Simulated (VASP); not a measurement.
# InP in VASP: a series of runs

The runs below take InP through single point, with PBE.

All numbers are computed with VASP 6.6.1; they aren't measurements. Logs are shortened: lines on timing, memory, paths and dates and some standing lists are left out, and cuts for length are marked.

## 1. The cell of the first run

The cell holds layers a few Å apart, 12 atoms: a = 3.918 Å, b = 5.540 Å, c = 12.794 Å, α = 90.00°, β = 90.00°, γ = 90.00°.

## 2. Single point, PBE

Input file INCAR:

```
PREC     = Accurate       # precision mode
ENCUT    = 520            # plane-wave cutoff, eV
EDIFF    = 1E-6           # SCF threshold, eV
ISMEAR   = 0              # smearing method
SIGMA    = 0.1            # smearing width, eV
LREAL    = False          # projectors in reciprocal space
LASPH    = True           # aspherical terms in the spheres
NELM     = 80             # most SCF steps
ALGO     = Normal         # electronic algorithm
ISIF     = 2              # what is computed and relaxed
LWAVE    = False          # write WAVECAR
LCHARG   = False          # write CHGCAR
LDIPOL   = True         
IDIPOL   = 3            
DIPOL    = 0.5 0.5 0.500
GGA      = PE             # functional
NBANDS   = 66             # bands
```

Input file KPOINTS:

```
Automatic mesh
0
Gamma
  9 6 1
```

Input file POSCAR:

```
InP
1.0
    3.9175984287      0.0000000000      0.0000000000
    0.0000000000      5.5403208297      0.0000000000
    0.0000000000      0.0000000000     12.7939960717
In P
6 6
Direct
    0.5000000000      0.5000000000      0.1172424934
    0.0000000000      0.0000000000      0.2703454960
    0.5000000000      0.5000000000      0.4234484987
    0.0000000000      0.0000000000      0.5765515013
    0.5000000000      0.5000000000      0.7296545040
    0.0000000000      0.0000000000      0.8827575066
    0.5000000000      0.0000000000      0.1172424934
    0.0000000000      0.5000000000      0.2703454960
    0.5000000000      0.0000000000      0.4234484987
    0.0000000000      0.5000000000      0.5765515013
    0.5000000000      0.0000000000      0.7296545040
    0.0000000000      0.5000000000      0.8827575066
```

Potentials or basis: VASP PAW PBE potentials, release 64 (In_d, P).

Launch:

```bash
cat potpaw_PBE.64/In_d/POTCAR potpaw_PBE.64/P/POTCAR > POTCAR
mpirun -np 1 vasp_std > vasp.out
```

OUTCAR:

```text
PREC = Accurate
   ENCUT = 520
   EDIFF = 1E-6
   ISMEAR = 0
   LREAL = False
   LASPH = True
   NELM = 80
   ISIF = 2
   GGA = PE

 ion  position               nearest neighbor table
   1  0.500  0.500  0.117-   8 2.77   8 2.77   7 2.77   7 2.77   2 3.92   2 3.92   2 3.92   2 3.92
                             3 3.92
   2  0.000  0.000  0.270-   7 2.77   7 2.77   8 2.77   8 2.77   9 2.77   9 2.77   1 3.92   1 3.92
                             1 3.92   1 3.92   4 3.92   3 3.92   3 3.92   3 3.92   3 3.92
   3  0.500  0.500  0.423-  10 2.77  10 2.77   9 2.77   9 2.77   8 2.77   8 2.77   4 3.92   4 3.92
                             4 3.92   4 3.92   1 3.92   5 3.92   2 3.92   2 3.92   2 3.92   2 3.92
   4  0.000  0.000  0.577-   9 2.77   9 2.77  10 2.77  10 2.77  11 2.77  11 2.77   3 3.92   3 3.92
                             3 3.92   3 3.92   6 3.92   2 3.92   5 3.92   5 3.92   5 3.92   5 3.92
   5  0.500  0.500  0.730-  12 2.77  12 2.77  11 2.77  11 2.77  10 2.77  10 2.77   6 3.92   6 3.92
                             6 3.92   6 3.92   3 3.92   4 3.92   4 3.92   4 3.92   4 3.92
   6  0.000  0.000  0.883-  11 2.77  11 2.77  12 2.77  12 2.77   5 3.92   5 3.92   5 3.92   5 3.92
                             4 3.92
   7  0.500  0.000  0.117-   2 2.77   2 2.77   1 2.77   1 2.77
   8  0.000  0.500  0.270-   1 2.77   1 2.77   2 2.77   2 2.77   3 2.77   3 2.77
   9  0.500  0.000  0.423-   4 2.77   4 2.77   3 2.77   3 2.77   2 2.77   2 2.77
  10  0.000  0.500  0.577-   3 2.77   3 2.77   4 2.77   4 2.77   5 2.77   5 2.77
  11  0.500  0.000  0.730-   6 2.77   6 2.77   5 2.77   5 2.77   4 2.77   4 2.77
  12  0.000  0.500  0.883-   5 2.77   5 2.77   6 2.77   6 2.77

  LATTYP: Found a simple orthorhombic cell.
 ALAT       =     3.9175984287
 B/A-ratio  =     1.4142135623
 C/A-ratio  =     3.2657752714

  Lattice vectors:

 A1 = (   3.9175984287,   0.0000000000,   0.0000000000)
 A2 = (   0.0000000000,   5.5403208297,   0.0000000000)
 A3 = (   0.0000000000,   0.0000000000,  12.7939960717)

Analysis of symmetry for initial positions (statically):
=====================================================================
 Subroutine PRICEL returns:
 Original cell was already a primitive cell.

 Routine SETGRP: Setting up the symmetry group for a
 simple orthorhombic supercell.

 Subroutine GETGRP returns: Found  8 space group operations
 (whereof  4 operations were pure point group operations)
 out of a pool of  8 trial point group operations.

The static configuration has the point symmetry C_2v.
 The point group associated with its full space group is D_2h.

Analysis of symmetry for dynamics (positions and initial velocities):
=====================================================================
 Subroutine PRICEL returns:
 Original cell was already a primitive cell.

 Routine SETGRP: Setting up the symmetry group for a
 simple orthorhombic supercell.

 Subroutine GETGRP returns: Found  8 space group operations
 (whereof  4 operations were pure point group operations)
 out of a pool of  8 trial point group operations.

The dynamic configuration has the point symmetry C_2v.
 The point group associated with its full space group is D_2h.

 Subroutine INISYM returns: Found  8 space group operations
 (whereof  4 operations are pure point group operations),
 and found     1 'primitive' translations

----------------------------------------------------------------------------------------

                                     Primitive cell

  volume of cell :     277.6905

  direct lattice vectors                    reciprocal lattice vectors
     3.917598429  0.000000000  0.000000000     0.255258424  0.000000000  0.000000000
     0.000000000  5.540320830  0.000000000     0.000000000  0.180494962  0.000000000
     0.000000000  0.000000000 12.793996072     0.000000000  0.000000000  0.078161662

  length of vectors
     3.917598429  5.540320830 12.793996072     0.255258424  0.180494962  0.078161662

  position of ions in fractional coordinates (direct lattice)
     0.500000000  0.500000000  0.117242493
     0.000000000  0.000000000  0.270345496
     0.500000000  0.500000000  0.423448499
     0.000000000  0.000000000  0.576551501
     0.500000000  0.500000000  0.729654504
     0.000000000  0.000000000  0.882757507
     0.500000000  0.000000000  0.117242493
     0.000000000  0.500000000  0.270345496
     0.500000000  0.000000000  0.423448499
     0.000000000  0.500000000  0.576551501
     0.500000000  0.000000000  0.729654504
     0.000000000  0.500000000  0.882757507

[... 37 lines left out ...]
 ===========================================

 Found     20 irreducible k-points:

 Following reciprocal coordinates:
            Coordinates               Weight
  0.000000  0.000000  0.000000      1.000000
  0.111111  0.000000  0.000000      2.000000
  0.222222  0.000000  0.000000      2.000000
  0.333333  0.000000  0.000000      2.000000
  0.444444  0.000000  0.000000      2.000000
  0.000000  0.166667  0.000000      2.000000
[... 12 lines left out ...]
  0.333333  0.500000  0.000000      2.000000
  0.444444  0.500000  0.000000      2.000000
   k-points           NKPTS =     20   k-points in BZ     NKDIM =     20   number of bands    NBANDS=     66
   number of dos      NEDOS =    301   number of ions     NIONS =     12
   total plane-waves  NPLWV = 120960
   dimension x,y,z NGX =    30 NGY =   42 NGZ =   96
   dimension x,y,z NGXF=    60 NGYF=   84 NGZF=  192
   ions per type =               6   6
   NGX,Y,Z   is equivalent  to a cutoff of  12.73, 12.60, 12.47 a.u.
   NGXF,Y,Z  is equivalent  to a cutoff of  25.46, 25.21, 24.95 a.u.
 SYSTEM =  unknown system
   PREC   = accura    normal or accurate (medium, high low for compatibility)
   ISTART =      0    job   : 0-new  1-cont  2-samecut
   ICHARG =      2    charge: 1-file 2-atom 10-const
   ISPIN  =      1    spin polarized calculation?
   LNONCOLLINEAR =      F non collinear calculations
   LSORBIT =      F    spin-orbit coupling
   LASPH  =      T    aspherical Exc in radial PAW
   ENCUT  =  520.0 eV  38.22 Ry    6.18 a.u.   7.28 10.30 23.79*2*pi/ulx,y,z
   NELM   =     80;   NELMIN=  2; NELMDL= -5     # of ELM steps
   EDIFF  = 0.1E-05   stopping-criterion for ELM
   LREAL  =      F    real-space projection
   EDIFFG = 0.1E-04   stopping-criterion for IOM
   NSW    =      0    number of steps for IOM
   IBRION =     -1    ionic relax: 0-MD 1-quasi-New 2-CG
   NFREE  =      0    steps in history (QN), initial steepest desc. (CG)
   ISIF   =      2    stress and relaxation
   ISYM   =      2    0-nonsym 1-usesym 2-fastsym
   POTIM  = 0.5000    time-step for ionic-motion
   TEBEG  =    0.0;   TEEND  =   0.0 temperature during run
   PSTRESS=    0.0 pullay stress
   NELECT =     108.0000    total number of electrons
   NUPDOWN=      -1.0000    fix difference up-down
   EMIN   =  10.00;   EMAX   =-10.00  energy-range for DOS
   EFERMI =   0.00;   METHOD = LEGACY
   ISMEAR =     0;   SIGMA  =   0.10  broadening in eV -4-tet -1-fermi 0-gaus
   EFERMI_NEDOS =   21; number of points for ismear=-14 and -15
   IALGO  =     38    algorithm
   IMIX   =      4    mixing-type and parameters
     AMIX     =   0.40;   BMIX     =  1.00
     AMIX_MAG =   1.60;   BMIX_MAG =  1.00
  volume/ion in A,a.u.               =      23.14       156.16
  Fermi-wavevector in a.u.,A,eV,Ry     =   1.194985  2.258194 19.428967  1.427989
  Thomas-Fermi vector in A             =   2.330961
   LORBIT       =      0    0 simple, 1 ext, 2 COOP (PROOUT), +10 PAW based schemes
   GGA     = PE    functional components
   LHFCALC =     F    Hartree Fock is set to
   AEXX    =    0.0000 exact exchange contribution
   IVDW    =     0    specifies the selected vdW correction
   LEPSILON=     F    determine dielectric tensor
   LRPA    =     F    only Hartree local field effects (RPA)
 non-spin polarized calculation
 Gauss-broadening in eV      SIGMA  =   0.10
  energy-cutoff  :      520.00
  volume of cell :      277.69
 maximum number of plane-waves:      7500
 NGX is ok and might be reduce to    30

 dipolmoment           0.000000      0.000000     -0.000000 electrons x Angstroem

 number of electron     108.0000034 magnetization

 dipolmoment           0.000000      0.000000      0.000000 electrons x Angstroem

 Free energy of the ion-electron system (eV)
  ---------------------------------------------------
  ext. energy  EPLUGINS =         0.00000000
  ---------------------------------------------------
  free energy    TOTEN  =       -46.26151318 eV

  energy without entropy =      -46.21401796  energy(sigma->0) =      -46.23776557

 E-fermi :   5.9938     XC(G=0):  -9.9467

 val. band max:        5.9910848195   @ k =   0.0000   0.0000   0.0000
 cond. band min:       6.0046249847   @ k =   0.1111   0.0000   0.0000
 fundamental gap:      0.0135401652
 Fermi energy:         5.9938149149

 k-point     1 :       0.0000    0.0000    0.0000
  band No.  band energies     occupation
      1      -8.3883      2.00000
      2      -8.3128      2.00000
      3      -8.2547      2.00000
      4      -8.1863      2.00000
      5      -8.1662      2.00000
      6      -8.1641      2.00000
[... 1369 lines left out ...]
     65      10.0295      0.00000
     66      10.0295      0.00000

------------------------ aborting loop because EDIFF is reached ----------------------------------------

 vacuum level on the upper side and lower side of the slab       (xc-potential included)        -6.604        -6.604

  FORCE on cell =-STRESS in cart. coord.  units (eV):
  Direction    XX          YY          ZZ          XY          YZ          ZX
  --------------------------------------------------------------------------------------
  -------------------------------------------------------------------------------------
  Total       -2.9203301     -4.7173468     -1.8208603      0.0000000      0.0000000      0.0000000
  in kB      -16.8492854    -27.2174442    -10.5057283      0.0000000      0.0000000      0.0000000
  external PRESSURE =     -18.1908193 kB  Pullay stress =       0.0000000 kB

 VOLUME and BASIS-vectors are now :
 -----------------------------------------------------------------------------
  energy-cutoff  :      520.00
  volume of cell :      277.69
      direct lattice vectors                 reciprocal lattice vectors
     3.917598429  0.000000000  0.000000000     0.255258424  0.000000000  0.000000000
     0.000000000  5.540320830  0.000000000     0.000000000  0.180494962  0.000000000
     0.000000000  0.000000000 12.793996072     0.000000000  0.000000000  0.078161662

 POSITION                                       TOTAL-FORCE (eV/Angst)
 -----------------------------------------------------------------------------------
      1.95880      2.77016      1.50000         0.000000      0.000000     -0.110683
      0.00000      0.00000      3.45880         0.000000      0.000000     -0.440255
      1.95880      2.77016      5.41760         0.000000      0.000000      0.061743
      0.00000      0.00000      7.37640         0.000000      0.000000     -0.061743
      1.95880      2.77016      9.33520         0.000000      0.000000      0.440255
      0.00000      0.00000     11.29400         0.000000      0.000000      0.110683
      1.95880      0.00000      1.50000         0.000000      0.000000     -0.066767
      0.00000      2.77016      3.45880         0.000000      0.000000     -0.365357
      1.95880      0.00000      5.41760         0.000000      0.000000      0.166899
      0.00000      2.77016      7.37640         0.000000      0.000000     -0.166899
      1.95880      0.00000      9.33520         0.000000      0.000000      0.365357
      0.00000      2.77016     11.29400         0.000000      0.000000      0.066767
 -----------------------------------------------------------------------------------
    total drift:                                0.000000      0.000000      0.000000

  FREE ENERGIE OF THE ION-ELECTRON SYSTEM (eV)
  ---------------------------------------------------
  free  energy   TOTEN  =       -46.2615131757 eV

  energy  without entropy=      -46.2140179553  energy(sigma->0) =      -46.23776557

 vacuum level on the upper side and lower side of the slab         2.479         2.479
```

Wall time 9.5 min (1 thread of Intel Xeon Platinum 8488C (Sapphire Rapids), shared host); peak memory 0.47 GiB.

What came out:

* Free energy: -46.2615 eV
* Largest force: 0.440 eV/Å
* Band gap on the k mesh: zero (bands 54 and 55 overlap by 1.01 eV)

Forces in eV/Å, atoms in the order of the input:
```
In   0.000  0.000 -0.111
In   0.000  0.000 -0.440
In   0.000  0.000  0.062
In   0.000  0.000 -0.062
In   0.000  0.000  0.440
In   0.000  0.000  0.111
P    0.000  0.000 -0.067
P    0.000  0.000 -0.365
P    0.000  0.000  0.167
P    0.000  0.000 -0.167
P    0.000  0.000  0.365
P    0.000  0.000  0.067
```

Caveat: the k points lie up to 0.49 Å⁻¹ apart, too coarse for converged energies and pressures of a metal; spin-orbit coupling is left out, which moves the levels of the heavy elements.

## 3. Single point, PBE

This run uses another cell than the first one.

Input file INCAR:

```
SYSTEM = InP
ALGO     = Normal         ! electronic algorithm
DIPOL    = 0.5 0.5 0.500
EDIFF    = 1E-6           ! SCF threshold, eV
ENCUT    = 520            ! plane-wave cutoff, eV
GGA      = PE             ! functional
IDIPOL   = 3            
ISIF     = 2              ! what is computed and relaxed
ISMEAR   = 0              ! smearing method
LASPH    = .TRUE.         ! aspherical terms in the spheres
LCHARG   = .TRUE.         ! write CHGCAR
LDIPOL   = .TRUE.       
LELF     = .TRUE.         ! ELF
LREAL    = .FALSE.        ! projectors in reciprocal space
LVACPOTAV= .TRUE.       
LVHAR    = .TRUE.       
LWAVE    = .FALSE.        ! write WAVECAR
NBANDS   = 66             ! bands
NELM     = 60             ! most SCF steps
PREC     = Accurate       ! precision mode
SIGMA    = 0.1            ! smearing width, eV
```

Input file KPOINTS:

```
k-points
0
G
  9 6 1
  0 0 0
```

Input file POSCAR:

```
InP
1.0
    3.9175984287      0.0000000000      0.0000000000
    0.0000000000      5.5403208297      0.0000000000
    0.0000000000      0.0000000000     24.7939960717
In P
6 6
Direct
    0.5000000000      0.5000000000      0.3024925864
    0.0000000000      0.0000000000      0.3814955519
    0.5000000000      0.5000000000      0.4604985173
    0.0000000000      0.0000000000      0.5395014827
    0.5000000000      0.5000000000      0.6185044481
    0.0000000000      0.0000000000      0.6975074136
    0.5000000000      0.0000000000      0.3024925864
    0.0000000000      0.5000000000      0.3814955519
    0.5000000000      0.0000000000      0.4604985173
    0.0000000000      0.5000000000      0.5395014827
    0.5000000000      0.0000000000      0.6185044481
    0.0000000000      0.5000000000      0.6975074136
```

Potentials or basis: VASP PAW PBE potentials, release 64 (In_d, P).

Launch:

```bash
cat potpaw_PBE.64/In_d/POTCAR potpaw_PBE.64/P/POTCAR > POTCAR
mpirun -np 1 vasp_std > vasp.out
```

It took 18 min on 1 thread of Intel Xeon 6975P-C (Granite Rapids), shared host; peak memory 0.81 GiB.

It converged, with:

```yaml
Free_energy: -45.8163 eV
Largest_force: 0.578 eV/Å
Band_gap_on_the_k_mesh: zero (bands 54 and 55 overlap by 1.10 eV)
```

Forces on the atoms (eV/Å):
```
In   0.000  0.000  0.457
In   0.000  0.000 -0.578
In   0.000  0.000  0.157
In   0.000  0.000 -0.157
In   0.000  0.000  0.578
In   0.000  0.000 -0.457
P    0.000  0.000  0.336
P    0.000  0.000 -0.393
P    0.000  0.000  0.188
P    0.000  0.000 -0.188
P    0.000  0.000  0.393
P    0.000  0.000 -0.336
```

Levels at points of the mesh, in eV from the Fermi level:
```
           k point  band 52  band 53  band 54  band 55  band 56  band 57
(0.00, 0.00, 0.00)    -0.44    -0.35    -0.04     0.42     0.50     0.58
(0.00, 0.50, 0.00)    -0.13     0.31     0.31     1.16     1.16     1.76
```

Caveat: spin-orbit coupling is left out, which moves the levels of the heavy elements.

The gap in the log of VASP goes by the Fermi energy; the results here count the filled bands.